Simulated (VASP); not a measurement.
Here is a VASP 6.6.1 calculation.

Contents of INCAR:

```
SYSTEM = B2C
ALGO = Normal
EDIFF = 1E-6
EDIFFG = -0.08
ENCUT = 600
GGA = PE
IBRION = 2
ISIF = 3
ISMEAR = 0
LASPH = .True.
LCHARG = .False.
LREAL = .False.
LWAVE = .False.
NELM = 60
NSW = 36
PREC = Accurate
SIGMA = 0.2
```

The input KPOINTS:

```
k-points
0
Gamma
  7 7 6
  0 0 0
```

POSCAR

```
B2C
1.0
    3.0856981300      0.0000000000      0.0000000000
   -1.5428490600      2.6722929700      0.0000000000
    0.0000000000      0.0000000000      3.2807162600
B C
2 1
Direct
    0.0000000000      0.0000000000      0.8551321700
    0.0000000000      0.0000000000      0.4528832000
    0.3333333300      0.6666666700      0.7829061300
```

Potentials or basis: VASP PAW PBE potentials, release 64 (B, C).

Run with:

```console
$ cat potpaw_PBE.64/B/POTCAR potpaw_PBE.64/C/POTCAR > POTCAR
$ mpirun -np 1 vasp_std > vasp.out
```

(1) Predict the relaxed cell.

(2) Predict the relaxed volume.

(3) Estimate the band gap on the k mesh.

(4) What does it give for the space group after relaxing (to 0.1 Å)?

## Answers

(1) a = 2.624 Å, b = 2.624 Å, c = 3.330 Å, α = 90.00°, β = 90.00°, γ = 120.00°.

(2) 6.62 Å³/atom.

(3) zero (bands 5 and 6 overlap by 3.13 eV).

(4) P-6m2 (No. 187).

Caveat: the volume moved by over 15 % at a fixed basis, so the end points are rough.

The PBE cell relaxation behind this (3 atoms in its input) took 68 s (wall time) on one MPI rank of Intel Xeon 8481C. The host was shared with other jobs.
